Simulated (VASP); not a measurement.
Input of a VASP 6.6.1 run:

File INCAR:

```
SYSTEM = Co
PREC = Accurate ; ENCUT = 600
EDIFF = 1E-6 ; ISMEAR = -1
SIGMA = 0.1 ; LREAL = .False.
LASPH = .True. ; NELM = 60
ALGO = Normal ; ISIF = 3
LWAVE = .False. ; LCHARG = .False.
GGA = RE ; IBRION = 2
NSW = 80 ; EDIFFG = -0.01
```

KPOINTS

```
Automatic mesh
0
Gamma
  16 16 16
  0 0 0
```

The input POSCAR:

```
Co
1.0
   -1.4041371717      1.4041371717      1.4041371717
    1.4041371717     -1.4041371717      1.4041371717
    1.4041371717      1.4041371717     -1.4041371717
Co
1
Direct
    0.0000000000      0.0000000000      0.0000000000
```

Potentials or basis: VASP PAW PBE potentials, release 64 (Co).

Launch:

```bash
$ cat potpaw_PBE.64/Co/POTCAR > POTCAR
$ mpirun -np 1 vasp_std > vasp.out
```

Estimate the relaxed cell.

a = 2.407 Å, b = 2.407 Å, c = 2.407 Å, α = 109.47°, β = 109.47°, γ = 109.47°.

Estimate the space group after relaxing (to 0.05 Å).

Im-3m (No. 229).

Estimate the relaxed volume.

10.74 Å³/atom.

Step by step:
```
step  energy change (eV)  largest force (eV/Å)  pressure (GPa)  volume (Å³)
   1              0.0000                0.0000           -6.31        11.07
   2              0.0011                0.0000            7.76        10.39
   3             -0.0069                0.0000           -0.01        10.74
```

Caveat: the PAW data sets were made with another functional, which shifts forces and pressure a little; the run has no spin polarisation. Spin polarisation is off, so any magnetic state and its effect on volume and gap are missing.

The revPBE cell relaxation behind this took 55 s of wall time on one MPI rank of AMD EPYC 7R43 (Zen 3). The host was shared, so the time is rough.
